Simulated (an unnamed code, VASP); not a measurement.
## BaTiO3 in VASP and in the unnamed code

```xyz
5
Lattice="4.0193 0.0000 0.0000 0.0000 4.0193 0.0000 0.0000 0.0000 4.0193" Properties=species:S:1:pos:R:3 pbc="T T T"
Ba    2.0096    2.0096    2.0096
Ti    0.0000    0.0000    0.0000
O     2.0096   -0.0707   -0.0707
O     0.0000    2.0096    0.0000
O     0.0000    0.0000    2.0096
```

Alike in both runs: task single point; functional PBE; k mesh 8 × 8 × 8; occupations gaussian, width 0.05 eV; no spin polarisation.

|  | VASP | unnamed code |
| --- | --- | --- |
| version | VASP 6.6.1 | unnamed code |
| potentials or method | VASP PAW PBE potentials, release 64 (Ba_sv, Ti_sv, O_h) | scalar-relativistic, plane waves, PAW |
| plane-wave cutoff (eV) | 1340 | 420 |
| valence electrons in the cell | 40 | 40 |

|  | VASP | unnamed code | unnamed code less VASP |
| --- | --- | --- | --- |
| gap on the k mesh at the Fermi level (eV) | 1.71 | 1.77 | +0.060 |
| least direct gap on the mesh (eV) | 1.88 | 1.90 | +0.024 |
| pressure (GPa) | 1.6 | 0.0 | -1.56 |
| traceless stress, the component that is largest in VASP (GPa) | -0.10 | -0.08 | +0.020 |
| rms of the force components (eV/Å) | 0.188 | 0.182 | -0.0066 |

Atom by atom the forces differ by 0.011 eV/Å (rms over components).

Spin-orbit coupling is off throughout.

Cost of the runs:

- unnamed code: 19 s of wall time on 1 thread of an Arm Neoverse V2, started by `dft run input.yaml --threads 1 --pin off --max-ram 2560MiB --backend cpu --events-out ev --progress --plain --runs-dir out`.

Each time is that of a single run on a shared host, so it is rough. A run may also have computed things that aren't shown. The unnamed code was a development build. These times show the scale of the cost.
